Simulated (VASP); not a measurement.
# Cr (Im-3m) in VASP: a series of runs

The runs below take Cr through single point, with PBEsol.

All numbers are computed with VASP 6.6.1; they aren't measurements. Logs are shortened: lines on timing, memory, paths and dates and some standing lists are left out, and cuts for length are marked.

## (1) The cell of the first run

It takes space group Im-3m (No. 229, cubic). Conventional cell: a = 2.884 Å, b = 2.884 Å, c = 2.884 Å, α = 90.00°, β = 90.00°, γ = 90.00°. Within 3.3 Å of Cr (site symmetry m-3m) lie 14 Cr at 2.50 to 2.88 Å.

## (2) Single point, PBEsol, collinear spin, ferromagnetic start

INCAR

```
PREC = Accurate
ENCUT = 500
EDIFF = 1E-6
ISMEAR = -1
SIGMA = 0.1
LREAL = False
LASPH = True
NELM = 200
ALGO = Normal
ISIF = 2
LWAVE = False
LCHARG = True
ISPIN = 2
MAGMOM = 3
LORBIT = 11
LMAXMIX = 4
GGA = PS
LELF = True
LVHAR = True
NBANDS = 16
GGA_COMPAT = False
```

KPOINTS

```
regular mesh
0
Gamma
  13 13 13
```

POSCAR

```
Cr
1.0
   -1.4419500000      1.4419500000      1.4419500000
    1.4419500000     -1.4419500000      1.4419500000
    1.4419500000      1.4419500000     -1.4419500000
Cr
1
Direct
    0.0000000000      0.0000000000      0.0000000000
```

Potentials or basis: VASP PAW PBE potentials, release 64 (Cr_pv).

The run is started by

```sh
$ cat potpaw_PBE.64/Cr_pv/POTCAR > POTCAR
$ mpirun -np 1 vasp_std > vasp.out
```

OUTCAR:

```text
PREC = Accurate
   ENCUT = 500
   EDIFF = 1E-6
   ISMEAR = -1
   LREAL = False
   LASPH = True
   NELM = 200
   ISIF = 2
   ISPIN = 2
   LORBIT = 11
   GGA = PS

 ion  position               nearest neighbor table
   1  0.000  0.000  0.000-

  LATTYP: Found a body centered cubic cell.
 ALAT       =     2.8839000000

  Lattice vectors:

 A1 = (  -1.4419500000,   1.4419500000,   1.4419500000)
 A2 = (   1.4419500000,  -1.4419500000,   1.4419500000)
 A3 = (   1.4419500000,   1.4419500000,  -1.4419500000)

Analysis of symmetry for initial positions (statically):
=====================================================================
 Subroutine PRICEL returns:
 Original cell was already a primitive cell.

 Routine SETGRP: Setting up the symmetry group for a
 body centered cubic supercell.

 Subroutine GETGRP returns: Found 48 space group operations
 (whereof 48 operations were pure point group operations)
 out of a pool of 48 trial point group operations.

The static configuration has the point symmetry O_h .

Analysis of symmetry for dynamics (positions and initial velocities):
=====================================================================
 Subroutine PRICEL returns:
 Original cell was already a primitive cell.

 Routine SETGRP: Setting up the symmetry group for a
 body centered cubic supercell.

 Subroutine GETGRP returns: Found 48 space group operations
 (whereof 48 operations were pure point group operations)
 out of a pool of 48 trial point group operations.

The dynamic configuration has the point symmetry O_h .

Analysis of structural, dynamic, and magnetic symmetry:
=====================================================================
 Subroutine PRICEL returns:
 Original cell was already a primitive cell.

 Routine SETGRP: Setting up the symmetry group for a
 body centered cubic supercell.

 Subroutine GETGRP returns: Found 48 space group operations
 (whereof 48 operations were pure point group operations)
 out of a pool of 48 trial point group operations.

The overall configuration has the point symmetry O_h .

 Subroutine INISYM returns: Found 48 space group operations
 (whereof 48 operations are pure point group operations),
 and found     1 'primitive' translations

----------------------------------------------------------------------------------------

                                     Primitive cell

  volume of cell :      11.9925

  direct lattice vectors                    reciprocal lattice vectors
    -1.441950000  1.441950000  1.441950000     0.000000000  0.346752661  0.346752661
     1.441950000 -1.441950000  1.441950000     0.346752661  0.000000000  0.346752661
     1.441950000  1.441950000 -1.441950000     0.346752661  0.346752661  0.000000000

  length of vectors
     2.497530662  2.497530662  2.497530662     0.490382316  0.490382316  0.490382316

  position of ions in fractional coordinates (direct lattice)
     0.000000000  0.000000000  0.000000000

  ion indices of the primitive-cell ions
   primitive index   ion index
                 1           1

----------------------------------------------------------------------------------------

 KPOINTS: regular mesh

Automatic generation of k-mesh.
 Grid dimensions read from file:
 generate k-points for:   13   13   13

 Generating k-lattice:

  Cartesian coordinates                     Fractional coordinates (reciprocal lattice)
     0.000000000  0.026673282  0.026673282     0.076923077  0.000000000  0.000000000
     0.026673282  0.000000000  0.026673282     0.000000000  0.076923077  0.000000000
     0.026673282  0.026673282  0.000000000     0.000000000  0.000000000  0.076923077

  Length of vectors
     0.037721717  0.037721717  0.037721717

  Shift w.r.t. Gamma in fractional coordinates (k-lattice)
     0.000000000  0.000000000  0.000000000

 Subroutine IBZKPT returns following result:
 ===========================================

 Found     84 irreducible k-points:

 Following reciprocal coordinates:
            Coordinates               Weight
  0.000000  0.000000  0.000000      1.000000
  0.076923  0.000000  0.000000     12.000000
  0.153846  0.000000  0.000000     12.000000
  0.230769  0.000000  0.000000     12.000000
  0.307692  0.000000  0.000000     12.000000
  0.384615  0.000000  0.000000     12.000000
[... 16 lines left out ...]
  0.153846  0.076923  0.076923     24.000000
  0.230769  0.076923  0.076923     24.000000
 [... further k-points ...]
   k-points           NKPTS =     84   k-points in BZ     NKDIM =     84   number of bands    NBANDS=     16
   number of dos      NEDOS =    301   number of ions     NIONS =      1
   total plane-waves  NPLWV =   5832
   dimension x,y,z NGX =    18 NGY =   18 NGZ =   18
   dimension x,y,z NGXF=    36 NGYF=   36 NGZF=   36
   ions per type =               1
   NGX,Y,Z   is equivalent  to a cutoff of  11.98, 11.98, 11.98 a.u.
   NGXF,Y,Z  is equivalent  to a cutoff of  23.96, 23.96, 23.96 a.u.
 SYSTEM =  unknown system
   PREC   = accura    normal or accurate (medium, high low for compatibility)
   ISTART =      0    job   : 0-new  1-cont  2-samecut
   ICHARG =      2    charge: 1-file 2-atom 10-const
   ISPIN  =      2    spin polarized calculation?
   LNONCOLLINEAR =      F non collinear calculations
   LSORBIT =      F    spin-orbit coupling
   LASPH  =      T    aspherical Exc in radial PAW
   ENCUT  =  500.0 eV  36.75 Ry    6.06 a.u.   4.55  4.55  4.55*2*pi/ulx,y,z
   NELM   =    200;   NELMIN=  2; NELMDL= -5     # of ELM steps
   EDIFF  = 0.1E-05   stopping-criterion for ELM
   LREAL  =      F    real-space projection
   EDIFFG = 0.1E-04   stopping-criterion for IOM
   NSW    =      0    number of steps for IOM
   IBRION =     -1    ionic relax: 0-MD 1-quasi-New 2-CG
   NFREE  =      0    steps in history (QN), initial steepest desc. (CG)
   ISIF   =      2    stress and relaxation
   ISYM   =      2    0-nonsym 1-usesym 2-fastsym
   POTIM  = 0.5000    time-step for ionic-motion
   TEBEG  =    0.0;   TEEND  =   0.0 temperature during run
   PSTRESS=    0.0 pullay stress
   NELECT =      12.0000    total number of electrons
   NUPDOWN=      -1.0000    fix difference up-down
   EMIN   =  10.00;   EMAX   =-10.00  energy-range for DOS
   EFERMI =   0.00;   METHOD = LEGACY
   ISMEAR =    -1;   SIGMA  =   0.10  broadening in eV -4-tet -1-fermi 0-gaus
   EFERMI_NEDOS =   21; number of points for ismear=-14 and -15
   IALGO  =     38    algorithm
   IMIX   =      4    mixing-type and parameters
     AMIX     =   0.40;   BMIX     =  1.00
     AMIX_MAG =   1.60;   BMIX_MAG =  1.00
  volume/ion in A,a.u.               =      11.99        80.93
  Fermi-wavevector in a.u.,A,eV,Ry     =   1.637439  3.094310 36.480015  2.681205
  Thomas-Fermi vector in A             =   2.728578
   LORBIT       =     11    0 simple, 1 ext, 2 COOP (PROOUT), +10 PAW based schemes
   GGA     = PS    functional components
   LHFCALC =     F    Hartree Fock is set to
   AEXX    =    0.0000 exact exchange contribution
   IVDW    =     0    specifies the selected vdW correction
   LEPSILON=     F    determine dielectric tensor
   LRPA    =     F    only Hartree local field effects (RPA)
 spin polarized calculation
  energy-cutoff  :      500.00
  volume of cell :       11.99
 maximum number of plane-waves:       321
   NGX =  9   NGY =  9   NGZ =  9

 number of electron      11.9999982 magnetization      -0.0025310

 number of electron      11.9999982 magnetization       0.0002391

 Free energy of the ion-electron system (eV)
  ---------------------------------------------------
  ext. energy  EPLUGINS =         0.00000000
  ---------------------------------------------------
  free energy    TOTEN  =       -10.20544477 eV

  energy without entropy =      -10.18405839  energy(sigma->0) =      -10.19475158

 E-fermi :  10.2860     XC(G=0): -13.6158

 val. band max:       10.1774527861   @ k =  -0.3077   0.3077   0.2308
 cond. band min:      10.3984886930   @ k =  -0.3077   0.3077   0.1538
 fundamental gap:      0.2210359068
 Fermi energy:        10.2859698056

 spin component 1

 k-point     1 :       0.0000    0.0000    0.0000
  band No.  band energies     occupation
      1     -32.3410      1.00000
      2     -32.3410      1.00000
      3     -32.3410      1.00000
      4       2.5531      1.00000
      5       9.4303      0.99981
      6       9.4303      0.99981
[... 8 lines left out ...]
     15      39.4494      0.00000
     16      43.6214      0.00000

 k-point     2 :       0.0769    0.0000    0.0000
  band No.  band energies     occupation
      1     -32.3901      1.00000
      2     -32.3562      1.00000
      3     -32.3413      1.00000
      4       2.8040      1.00000
      5       9.3358      0.99993
      6       9.4129      0.99984
[... 8 lines left out ...]
     15      39.9283      0.00000
     16      41.2397      0.00000

 k-point     3 :       0.1538    0.0000    0.0000
  band No.  band energies     occupation
      1     -32.5248      1.00000
      2     -32.3981      1.00000
      3     -32.3420      1.00000
      4       3.5164      1.00000
      5       9.0816      0.99999
      6       9.3158      0.99994
[... 8 lines left out ...]
     15      38.5147      0.00000
     16      39.1509      0.00000

 k-point     4 :       0.2308    0.0000    0.0000
  band No.  band energies     occupation
      1     -32.7115      1.00000
      2     -32.4568      1.00000
      3     -32.3430      1.00000
      4       4.5417      1.00000
      5       8.7402      1.00000
      6       9.1397      0.99999
[... 8 lines left out ...]
     15      38.1838      0.00000
     16      39.0039      0.00000
[... 324 lines left out ...]
 k-point    22 :       0.0769    0.0769    0.0769
  band No.  band energies     occupation
      1     -32.6171      1.00000
      2     -32.3756      1.00000
      3     -32.3756      1.00000
      4       3.9667      1.00000
      5       8.9702      1.00000
      6       8.9702      1.00000
[... 8 lines left out ...]
     15      40.5766      0.00000
     16      40.5766      0.00000

 k-point    23 :       0.1538    0.0769    0.0769
  band No.  band energies     occupation
      1     -32.7741      1.00000
      2     -32.4376      1.00000
      3     -32.3799      1.00000
      4       4.9663      1.00000
      5       8.6080      1.00000
      6       8.7161      1.00000
[... 8 lines left out ...]
     15      40.7547      0.00000
     16      41.7814      0.00000

 k-point    24 :       0.2308    0.0769    0.0769
  band No.  band energies     occupation
      1     -32.9249      1.00000
      2     -32.5165      1.00000
      3     -32.3846      1.00000
      4       5.9547      1.00000
      5       8.2806      1.00000
      6       8.6908      1.00000
[... 8 lines left out ...]
     15      41.0366      0.00000
     16      41.8593      0.00000

 [... further k-points ...]

 spin component 2

 k-point     1 :       0.0000    0.0000    0.0000
  band No.  band energies     occupation
      1     -32.3408      1.00000
      2     -32.3408      1.00000
      3     -32.3408      1.00000
      4       2.5531      1.00000
      5       9.4304      0.99981
      6       9.4304      0.99981
[... 8 lines left out ...]
     15      39.4497      0.00000
     16      43.6211      0.00000

 k-point     2 :       0.0769    0.0000    0.0000
  band No.  band energies     occupation
      1     -32.3899      1.00000
      2     -32.3560      1.00000
      3     -32.3411      1.00000
      4       2.8040      1.00000
      5       9.3359      0.99993
      6       9.4130      0.99984
[... 8 lines left out ...]
     15      39.9286      0.00000
     16      41.2398      0.00000

 k-point     3 :       0.1538    0.0000    0.0000
  band No.  band energies     occupation
      1     -32.5246      1.00000
      2     -32.3979      1.00000
      3     -32.3418      1.00000
      4       3.5164      1.00000
      5       9.0816      0.99999
      6       9.3158      0.99994
[... 8 lines left out ...]
     15      38.5148      0.00000
     16      39.1510      0.00000

 k-point     4 :       0.2308    0.0000    0.0000
  band No.  band energies     occupation
      1     -32.7113      1.00000
      2     -32.4566      1.00000
      3     -32.3428      1.00000
      4       4.5417      1.00000
      5       8.7402      1.00000
      6       9.1398      0.99999
[... 8 lines left out ...]
     15      38.1839      0.00000
     16      39.0041      0.00000
[... 324 lines left out ...]
 k-point    22 :       0.0769    0.0769    0.0769
  band No.  band energies     occupation
      1     -32.6169      1.00000
      2     -32.3754      1.00000
      3     -32.3754      1.00000
      4       3.9667      1.00000
      5       8.9702      1.00000
      6       8.9702      1.00000
[... 8 lines left out ...]
     15      40.5768      0.00000
     16      40.5768      0.00000

 k-point    23 :       0.1538    0.0769    0.0769
  band No.  band energies     occupation
      1     -32.7739      1.00000
      2     -32.4374      1.00000
      3     -32.3797      1.00000
      4       4.9663      1.00000
      5       8.6081      1.00000
      6       8.7161      1.00000
[... 8 lines left out ...]
     15      40.7549      0.00000
     16      41.7813      0.00000

 k-point    24 :       0.2308    0.0769    0.0769
  band No.  band energies     occupation
      1     -32.9247      1.00000
      2     -32.5163      1.00000
      3     -32.3844      1.00000
      4       5.9547      1.00000
      5       8.2807      1.00000
      6       8.6909      1.00000
[... 8 lines left out ...]
     15      41.0365      0.00000
     16      41.8594      0.00000

 [... further k-points ...]
[... 5 lines left out ...]
  --------------------------------------------------------------------------------------
  -------------------------------------------------------------------------------------
  Total       -1.3734607     -1.3734607     -1.3734607      0.0000000      0.0000000      0.0000000
  in kB     -183.4916218   -183.4916218   -183.4916218      0.0000000      0.0000000      0.0000000
  external PRESSURE =    -183.4916218 kB  Pullay stress =       0.0000000 kB

 VOLUME and BASIS-vectors are now :
 -----------------------------------------------------------------------------
  energy-cutoff  :      500.00
  volume of cell :       11.99
      direct lattice vectors                 reciprocal lattice vectors
    -1.441950000  1.441950000  1.441950000     0.000000000  0.346752661  0.346752661
     1.441950000 -1.441950000  1.441950000     0.346752661  0.000000000  0.346752661
     1.441950000  1.441950000 -1.441950000     0.346752661  0.346752661  0.000000000

 POSITION                                       TOTAL-FORCE (eV/Angst)
 -----------------------------------------------------------------------------------
      0.00000      0.00000      0.00000        -0.000000      0.000000     -0.000000
 -----------------------------------------------------------------------------------
    total drift:                                0.000000      0.000000      0.000000

  FREE ENERGIE OF THE ION-ELECTRON SYSTEM (eV)
  ---------------------------------------------------
  free  energy   TOTEN  =       -10.2054447720 eV

  energy  without entropy=      -10.1840583865  energy(sigma->0) =      -10.19475158

 total charge

# of ion       s       p       d       tot
------------------------------------------
    1        0.418   6.387   4.169  10.974

 magnetization (x)

# of ion       s       p       d       tot
------------------------------------------
    1       -0.000  -0.000   0.000   0.000
```

It took 22 s on 1 thread of Intel Xeon 8481C, shared host; peak memory 0.14 GiB.

Results:

- Free energy: -10.2054 eV
- Pressure: -18.3 GPa
- Band gap on the k mesh: zero (filled and empty bands overlap)
- Net moment: 0.00 μB per cell
- Valence electrons inside the program's atomic spheres: Cr 10.97

Levels at points of the mesh, in eV from the Fermi level:
Spin up:
| k point | band 2 | band 3 | band 4 | band 5 | band 6 | band 7 | band 8 | band 9 | band 10 | band 11 |
| --- | --- | --- | --- | --- | --- | --- | --- | --- | --- | --- |
| (0.00, 0.00, 0.00) | -42.63 | -42.63 | -7.73 | -0.86 | -0.86 | -0.86 | 1.07 | 1.07 | 7.07 | 22.01 |
Spin down:
| k point | band 2 | band 3 | band 4 | band 5 | band 6 | band 7 | band 8 | band 9 | band 10 | band 11 |
| --- | --- | --- | --- | --- | --- | --- | --- | --- | --- | --- |
| (0.00, 0.00, 0.00) | -42.63 | -42.63 | -7.73 | -0.86 | -0.86 | -0.86 | 1.07 | 1.07 | 7.07 | 22.01 |

Caveat: the cell stands under tension; the moments typed at the start vanished in this run; the PAW data sets were made with another functional, which shifts forces and pressure a little.

## (3) Single point, PBEsol, collinear spin, ferromagnetic start

INCAR

```
SYSTEM = Cr
  ALGO = Normal
  EDIFF = 1E-6
  ENCUT = 500
  GGA = PS
  GGA_COMPAT = .FALSE.
  ISIF = 2
  ISMEAR = -1
  ISPIN = 2
  LASPH = .TRUE.
  LCHARG = .FALSE.
  LMAXMIX = 4
  LORBIT = 11
  LREAL = .FALSE.
  LWAVE = .FALSE.
  MAGMOM = 3
  NBANDS = 16
  NELM = 200
  PREC = Accurate
  SIGMA = 0.1
```

KPOINTS

```
k-points
0
G
  13 13 13
  0 0 0
```

POSCAR is that of step 2.

Potentials or basis: VASP PAW PBE potentials, release 64 (Cr_pv).

The run is started by

```sh
$ cat potpaw_PBE.64/Cr_pv/POTCAR > POTCAR
$ mpirun -np 1 vasp_std > vasp.out
```

It took 21 s on 1 thread of Intel Xeon 8481C, shared host; peak memory 0.14 GiB.

It converged, with:

```yaml
Free_energy: -10.2054 eV
Pressure: -18.3 GPa
Band_gap_on_the_k_mesh: zero (filled and empty bands overlap)
Net_moment: 0.00 μB per cell
Valence_electrons_inside_the_program's_atomic_spheres: Cr 10.97
```

Levels at points of the mesh, in eV from the Fermi level:
Spin up:
| k point | band 4 | band 5 | band 6 | band 7 | band 8 | band 9 |
| --- | --- | --- | --- | --- | --- | --- |
| (0.00, 0.00, 0.00) | -7.73 | -0.86 | -0.86 | -0.86 | 1.07 | 1.07 |
Spin down:
| k point | band 4 | band 5 | band 6 | band 7 | band 8 | band 9 |
| --- | --- | --- | --- | --- | --- | --- |
| (0.00, 0.00, 0.00) | -7.73 | -0.86 | -0.86 | -0.86 | 1.07 | 1.07 |

Caveat: the cell stands under tension; the moments typed at the start vanished in this run; the PAW data sets were made with another functional, which shifts forces and pressure a little.

The gap in the log of VASP goes by the Fermi energy; the results here count the filled bands.